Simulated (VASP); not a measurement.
# B15N16 (a cell with a defect) in VASP: single point with PBE

Aim: the single point of B15N16 (a cell with a defect) with PBE.

Program: VASP 6.6.1. These are calculated values, not measurements. Logs are shortened: lines on timing, memory, paths and dates and some standing lists are left out, and cuts for length are marked.

### Step 1. The cell of the first run

The cell holds a defect, 31 atoms: a = 6.277 Å, b = 6.277 Å, c = 6.277 Å, α = 109.47°, β = 109.47°, γ = 109.47°.

### Step 2. Single point, PBE, collinear spin

INCAR reads:

```
SYSTEM = B15N16
  PREC = Accurate
  ENCUT = 520
  EDIFF = 1E-6
  ISMEAR = -1
  SIGMA = 0.01
  LREAL = Auto
  LASPH = .TRUE.
  NELM = 200
  ALGO = Normal
  ISIF = 2
  LWAVE = .FALSE.
  LCHARG = .FALSE.
  ISPIN = 2
  MAGMOM = 0 0 0 0 0 0 0 0 0 0 0 0 0 0 0 0.15 0.02 0 0.01 0.02 0.17 0.02 0 0 0.02 0.05 0.01 0.01 0 0.01 0.17
  LORBIT = 11
  NUPDOWN = 1.0
  GGA = PE
  NBANDS = 88
  NELECT = 127.0
  GGA_COMPAT = .FALSE.
```

KPOINTS reads:

```
Automatic mesh
0
Gamma
  1 1 1
  0.25 0.25 0.25
```

POSCAR reads:

```
B15N16
1.0
   -3.6241103800      3.6241103800     -3.6241103800
    3.6241103800      3.6241103800      3.6241103800
    3.6241103800     -3.6241103800     -3.6241103800
B N
15 16
Direct
    0.1680714537      0.1736234369      0.2497622603
    0.0054304361      0.2475103973      0.7597777692
    0.0035149316      0.4959664060      0.4983580274
   -0.0047628240      0.7476292706      0.2497606047
    0.2493384321      0.0038169367      0.7599591931
    0.2509500000      0.5166396174      0.2497607427
    0.2485318894      0.7541001000      0.0005789007
    0.4977137313      0.0032828746      0.4989423087
    0.5152329273      0.2486292926      0.2497608806
    0.4931625455      0.4917787576     -0.0077790125
    0.4954104075      0.7374943696      0.7397443011
    0.7477552326     -0.0063458332      0.2497604667
    0.7549165762      0.2473689833      0.0011631820
    0.7391409806      0.4936156222      0.7395624633
    0.7507035423      0.7493193405      0.5072987043
   -0.0237764557     -0.0241711733      0.2497612945
    0.0099147091      0.2681934042      0.0187595004
    0.0002477849      0.4985646988      0.7499232129
   -0.0008177179      0.7466138490      0.5048619684
    0.2695111069      0.0077628706      0.0167499037
    0.2467506246      0.2452608797      0.7733484100
    0.2409142958      0.4991950604      0.4807623989
    0.2496131202      0.7577103653      0.2497601908
    0.5000838302     -0.0015957019      0.7495988574
    0.5025224977      0.2407723299      0.4827718575
    0.5045965239      0.5037211367      0.2497599149
    0.4926313806      0.7423530792     -0.0056557328
    0.7480497876     -0.0022302025      0.5051765283
    0.7577242998      0.2482159498      0.2497604667
    0.7440802617      0.4915102779     -0.0053413108
    0.7231653358      0.7216749011      0.7261742122
```

Potentials or basis: VASP PAW PBE potentials, release 64 (B, N).

The run is started by

```bash
> cat potpaw_PBE.64/B/POTCAR potpaw_PBE.64/N/POTCAR > POTCAR
> mpirun -np 1 vasp_std > vasp.out
```

OUTCAR:

```text
SYSTEM = B15N16
   PREC = Accurate
   ENCUT = 520
   EDIFF = 1E-6
   ISMEAR = -1
   LREAL = Auto
   LASPH = .TRUE.
   NELM = 200
   ISIF = 2
   ISPIN = 2
   LORBIT = 11
   NUPDOWN = 1.0
   GGA = PE
   NELECT = 127.0

 ion  position               nearest neighbor table
   1  0.168  0.174  0.250-  16 1.41  22 1.86  17 1.86  25 1.92  20 1.92   6 2.04   9 2.07
   2  0.005  0.248  0.760-  21 1.49  17 1.58  28 1.59  18 1.61
   3  0.004  0.496  0.498-  22 1.52  29 1.55  19 1.57  18 1.58
   4  0.995  0.748  0.250-  16 1.48  23 1.58  19 1.60  30 1.60
   5  0.249  0.004  0.760-  21 1.50  20 1.57  19 1.60  24 1.61
   6  0.251  0.517  0.250-  17 1.51  22 1.51  23 1.52  26 1.62   1 2.04
   7  0.249  0.754  0.001-  20 1.52  23 1.55  27 1.57  18 1.58
   8  0.498  0.003  0.499-  25 1.52  23 1.55  28 1.57  24 1.58
   9  0.515  0.249  0.250-  20 1.51  25 1.51  29 1.52  26 1.62   1 2.07
  10  0.493  0.492  0.992-  21 1.50  26 1.57  27 1.57  30 1.57
  11  0.495  0.737  0.740-  31 1.49  22 1.58  27 1.59  24 1.61
  12  0.748  0.994  0.250-  16 1.48  29 1.58  28 1.59  27 1.59
  13  0.755  0.247  0.001-  17 1.52  29 1.55  30 1.57  24 1.58
  14  0.739  0.494  0.740-  31 1.50  25 1.57  30 1.60  18 1.61
  15  0.751  0.749  0.507-  31 1.50  26 1.57  28 1.57  19 1.57
  16  0.976  0.976  0.250-   1 1.41  12 1.48   4 1.48
  17  0.010  0.268  0.019-   6 1.51  13 1.52   2 1.58   1 1.86
  18  0.000  0.499  0.750-   7 1.58   3 1.58  14 1.61   2 1.61
  19  0.999  0.747  0.505-   3 1.57  15 1.57   4 1.60   5 1.60
  20  0.270  0.008  0.017-   9 1.51   7 1.52   5 1.57   1 1.92
  21  0.247  0.245  0.773-   2 1.49   5 1.50  10 1.50
  22  0.241  0.499  0.481-   6 1.51   3 1.52  11 1.58   1 1.86
  23  0.250  0.758  0.250-   6 1.52   7 1.55   8 1.55   4 1.58
  24  0.500  0.998  0.750-   8 1.58  13 1.58   5 1.61  11 1.61
  25  0.503  0.241  0.483-   9 1.51   8 1.52  14 1.57   1 1.92
  26  0.505  0.504  0.250-  10 1.57  15 1.57   6 1.62   9 1.62
  27  0.493  0.742  0.994-  10 1.57   7 1.57  12 1.59  11 1.59
  28  0.748  0.998  0.505-  15 1.57   8 1.57  12 1.59   2 1.59
  29  0.758  0.248  0.250-   9 1.52  13 1.55   3 1.55  12 1.58
  30  0.744  0.492  0.995-  13 1.57  10 1.57   4 1.60  14 1.60
  31  0.723  0.722  0.726-  11 1.49  14 1.50  15 1.50

  LATTYP: Found a body centered cubic cell.
 ALAT       =     7.2482207600

  Lattice vectors:

 A1 = (  -3.6241103800,   3.6241103800,  -3.6241103800)
 A2 = (   3.6241103800,   3.6241103800,   3.6241103800)
 A3 = (   3.6241103800,  -3.6241103800,  -3.6241103800)

Analysis of symmetry for initial positions (statically):
=====================================================================
 Subroutine PRICEL returns:
 Original cell was already a primitive cell.

 Routine SETGRP: Setting up the symmetry group for a
 body centered cubic supercell.

 Subroutine GETGRP returns: Found  2 space group operations
 (whereof  1 operations were pure point group operations)
 out of a pool of 48 trial point group operations.

The static configuration has the point symmetry C_1 .
 The point group associated with its full space group is C_1h.

Analysis of symmetry for dynamics (positions and initial velocities):
=====================================================================
 Subroutine PRICEL returns:
 Original cell was already a primitive cell.

 Routine SETGRP: Setting up the symmetry group for a
 body centered cubic supercell.

 Subroutine GETGRP returns: Found  2 space group operations
 (whereof  1 operations were pure point group operations)
 out of a pool of 48 trial point group operations.

The dynamic configuration has the point symmetry C_1 .
 The point group associated with its full space group is C_1h.

Analysis of structural, dynamic, and magnetic symmetry:
=====================================================================
 Subroutine PRICEL returns:
 Original cell was already a primitive cell.

 Routine SETGRP: Setting up the symmetry group for a
 body centered cubic supercell.

 Subroutine GETGRP returns: Found  2 space group operations
 (whereof  1 operations were pure point group operations)
 out of a pool of 48 trial point group operations.

The overall configuration has the point symmetry C_1 .
 The point group associated with its full space group is C_1h.

 Subroutine INISYM returns: Found  2 space group operations
 (whereof  1 operations are pure point group operations),
 and found     1 'primitive' translations

----------------------------------------------------------------------------------------

                                     Primitive cell

  volume of cell :     190.3988

  direct lattice vectors                    reciprocal lattice vectors
    -3.624110380  3.624110380 -3.624110380     0.000000000  0.137964893 -0.137964893
     3.624110380  3.624110380  3.624110380     0.137964893  0.137964893  0.000000000
     3.624110380 -3.624110380 -3.624110380     0.137964893  0.000000000 -0.137964893

  length of vectors
     6.277143310  6.277143310  6.277143310     0.195111823  0.195111823  0.195111823

[... 100 lines left out ...]
   dimension x,y,z NGXF=    96 NGYF=   96 NGZF=   96
   ions per type =              15  16
   NGX,Y,Z   is equivalent  to a cutoff of  12.71, 12.71, 12.71 a.u.
   NGXF,Y,Z  is equivalent  to a cutoff of  25.42, 25.42, 25.42 a.u.
 SYSTEM =  B15N16
   PREC   = accura    normal or accurate (medium, high low for compatibility)
   ISTART =      0    job   : 0-new  1-cont  2-samecut
   ICHARG =      2    charge: 1-file 2-atom 10-const
   ISPIN  =      2    spin polarized calculation?
   LNONCOLLINEAR =      F non collinear calculations
   LSORBIT =      F    spin-orbit coupling
   LASPH  =      T    aspherical Exc in radial PAW
   ENCUT  =  520.0 eV  38.22 Ry    6.18 a.u.  11.67 11.67 11.67*2*pi/ulx,y,z
   NELM   =    200;   NELMIN=  2; NELMDL= -5     # of ELM steps
   EDIFF  = 0.1E-05   stopping-criterion for ELM
   LREAL  =      T    real-space projection
   EDIFFG = 0.1E-04   stopping-criterion for IOM
   NSW    =      0    number of steps for IOM
   IBRION =     -1    ionic relax: 0-MD 1-quasi-New 2-CG
   NFREE  =      0    steps in history (QN), initial steepest desc. (CG)
   ISIF   =      2    stress and relaxation
   ISYM   =      2    0-nonsym 1-usesym 2-fastsym
   POTIM  = 0.5000    time-step for ionic-motion
   TEBEG  =    0.0;   TEEND  =   0.0 temperature during run
   PSTRESS=    0.0 pullay stress
   NELECT =     127.0000    total number of electrons
   NUPDOWN=       1.0000    fix difference up-down
   EMIN   =  10.00;   EMAX   =-10.00  energy-range for DOS
   EFERMI =   0.00;   METHOD = LEGACY
   ISMEAR =    -1;   SIGMA  =   0.01  broadening in eV -4-tet -1-fermi 0-gaus
   EFERMI_NEDOS =   21; number of points for ismear=-14 and -15
   IALGO  =     38    algorithm
   IMIX   =      4    mixing-type and parameters
     AMIX     =   0.40;   BMIX     =  1.00
     AMIX_MAG =   1.60;   BMIX_MAG =  1.00
  volume/ion in A,a.u.               =       6.14        41.45
  Fermi-wavevector in a.u.,A,eV,Ry     =   1.430391  2.703046 27.837756  2.046017
  Thomas-Fermi vector in A             =   2.550241
   LORBIT       =     11    0 simple, 1 ext, 2 COOP (PROOUT), +10 PAW based schemes
   GGA     = PE    functional components
   LHFCALC =     F    Hartree Fock is set to
   AEXX    =    0.0000 exact exchange contribution
   IVDW    =     0    specifies the selected vdW correction
   LEPSILON=     F    determine dielectric tensor
   LRPA    =     F    only Hartree local field effects (RPA)
 spin polarized calculation
  energy-cutoff  :      520.00
  volume of cell :      190.40
 maximum number of plane-waves:      5072
 NGX is ok and might be reduce to    48
   NGX = 23   NGY = 23   NGZ = 23

 number of electron     127.0000009 magnetization       0.9999999

 Free energy of the ion-electron system (eV)
  ---------------------------------------------------
  ext. energy  EPLUGINS =         0.00000000
  ---------------------------------------------------
  free energy    TOTEN  =      -244.93867634 eV

  energy without entropy =     -244.93867634  energy(sigma->0) =     -244.93867634

 E-fermi :   7.5367     XC(G=0): -12.6856

 val. band max:        7.5923961856   @ k =   0.2500   0.2500   0.2500
 cond. band min:       8.1928461603   @ k =   0.2500   0.2500   0.2500
 fundamental gap:      0.6004499747
 Fermi energy:         7.8844413155

 spin component 1

 k-point     1 :       0.2500    0.2500    0.2500
  band No.  band energies     occupation
      1     -12.1571      1.00000
      2     -12.0235      1.00000
      3     -11.5018      1.00000
      4     -11.4848      1.00000
      5      -9.0916      1.00000
      6      -9.0142      1.00000
[... 67 lines left out ...]
     74      14.8723      0.00000
     75      14.9769      0.00000
 Fermi energy:         7.5366717764

 spin component 2

 k-point     1 :       0.2500    0.2500    0.2500
  band No.  band energies     occupation
      1     -12.1189      1.00000
      2     -12.0103      1.00000
      3     -11.4483      1.00000
      4     -11.3955      1.00000
      5      -9.0617      1.00000
      6      -9.0037      1.00000
[... 67 lines left out ...]
     74      14.9105      0.00000
     75      15.0027      0.00000
 [bands above 75 left out]

------------------------ aborting loop because EDIFF is reached ----------------------------------------

  FORCE on cell =-STRESS in cart. coord.  units (eV):
  Direction    XX          YY          ZZ          XY          YZ          ZX
  --------------------------------------------------------------------------------------
  -------------------------------------------------------------------------------------
  Total       23.3361879     43.2094957     23.3361879     -0.3245364     -0.3245366      6.1931971
  in kB      196.3705040    363.6013936    196.3705040     -2.7309249     -2.7309266     52.1148205
  external PRESSURE =     252.1141339 kB  Pullay stress =       0.0000000 kB

 VOLUME and BASIS-vectors are now :
 -----------------------------------------------------------------------------
  energy-cutoff  :      520.00
  volume of cell :      190.40
      direct lattice vectors                 reciprocal lattice vectors
    -3.624110380  3.624110380 -3.624110380     0.000000000  0.137964893 -0.137964893
     3.624110380  3.624110380  3.624110380     0.137964893  0.137964893  0.000000000
     3.624110380 -3.624110380 -3.624110380     0.137964893  0.000000000 -0.137964893

 POSITION                                       TOTAL-FORCE (eV/Angst)
 -----------------------------------------------------------------------------------
      0.92529      0.33317     -0.88505        -0.022852      0.027012     -0.022852
      3.63084     -1.83683     -1.87619         0.003894     -0.013992      0.020372
      3.59080      0.00407     -0.02141         0.007936     -0.008870     -0.000491
      0.00780      5.41118     -1.80252        -0.013126     -0.008305     -0.013126
      1.86438     -1.83671     -3.64397        -0.025092     -0.011985      0.000618
      1.86805      1.87667      0.05773        -0.013343      0.014377     -0.013343
[... 23 lines left out ...]
      2.68941      0.87316     -4.52009        -0.000564      0.005857      0.003519
      2.62633      2.60452     -2.63714         0.013162      0.002268     -0.013567
 -----------------------------------------------------------------------------------
    total drift:                                0.061648      0.008076     -0.062376

  FREE ENERGIE OF THE ION-ELECTRON SYSTEM (eV)
  ---------------------------------------------------
  free  energy   TOTEN  =      -244.9386763417 eV

  energy  without entropy=     -244.9386763417  energy(sigma->0) =     -244.93867634

 total charge

# of ion       s       p       d       tot
------------------------------------------
    1        0.627   1.139   0.000   1.766
    2        0.677   1.375   0.000   2.052
    3        0.685   1.407   0.000   2.091
    4        0.683   1.396   0.000   2.078
    5        0.679   1.380   0.000   2.059
    6        0.700   1.470   0.000   2.170
[... 23 lines left out ...]
   30        1.214   2.760   0.000   3.975
   31        1.229   2.763   0.000   3.992
--------------------------------------------------
tot         29.735  65.120   0.000  94.854

 magnetization (x)

# of ion       s       p       d       tot
------------------------------------------
    1       -0.002   0.003   0.000   0.001
    2       -0.002  -0.003   0.000  -0.005
    3       -0.000   0.001   0.000   0.001
    4       -0.002  -0.005   0.000  -0.007
    5       -0.002  -0.003   0.000  -0.005
    6       -0.001  -0.001   0.000  -0.002
[... 23 lines left out ...]
   30        0.000   0.013   0.000   0.014
   31        0.008   0.190   0.000   0.198
--------------------------------------------------
tot          0.014   0.755   0.000   0.769
```

It took 2.2 min on 1 thread of Intel Xeon 8481C, shared host; peak memory 0.39 GiB.

Results:

```yaml
Free_energy: -244.9387 eV
Largest_force: 0.042 eV/Å
Net_moment: 1.00 μB per cell
Site_moments: B +0.00, -0.01, -0.00 (each value once); N +0.19, +0.03, +0.00, +0.01, +0.20, +0.05 (each value once) μB
Valence_electrons_inside_the_program's_atomic_spheres: B 1.77, 2.05, 2.09, 2.08, 2.06, 2.17, 2.10, 2.16, 2.11 (each value once); N 4.07, 3.97, 3.96, 3.98, 3.99, 4.03 (each value once)
```

Forces in eV/Å, atoms in the order of the input:
```
B   -0.023  0.027 -0.023
B    0.004 -0.014  0.020
B    0.008 -0.009  0.000
B   -0.013 -0.008 -0.013
B   -0.025 -0.012  0.001
B   -0.013  0.014 -0.013
B   -0.010 -0.008 -0.001
B   -0.001 -0.008 -0.010
B    0.011  0.031  0.011
B    0.006  0.024 -0.006
B    0.020 -0.014  0.004
B    0.015 -0.013  0.015
B    0.000 -0.009  0.008
B    0.001 -0.012 -0.025
B   -0.006  0.024  0.006
N    0.006  0.022  0.006
N   -0.022 -0.004  0.010
N    0.000 -0.010  0.002
N    0.004  0.006 -0.001
N    0.003 -0.014  0.020
N   -0.014  0.002  0.013
N    0.010 -0.004 -0.022
N    0.004  0.003  0.004
N    0.002 -0.010  0.000
N    0.020 -0.014  0.003
N    0.000 -0.005  0.000
N   -0.001  0.006  0.004
N    0.004  0.006 -0.001
N   -0.002 -0.002 -0.002
N   -0.001  0.006  0.004
N    0.013  0.002 -0.014
```

Caveat: the k points lie up to 1.23 Å⁻¹ apart, too coarse for converged energies, forces and pressures; the cell carries a net charge on a neutralising background, which shifts energy and pressure; the cell is charged against a uniform background, so pressure and absolute levels hang on convention; the total moment is fixed, so each spin has its own Fermi level and the state may be an excited one.
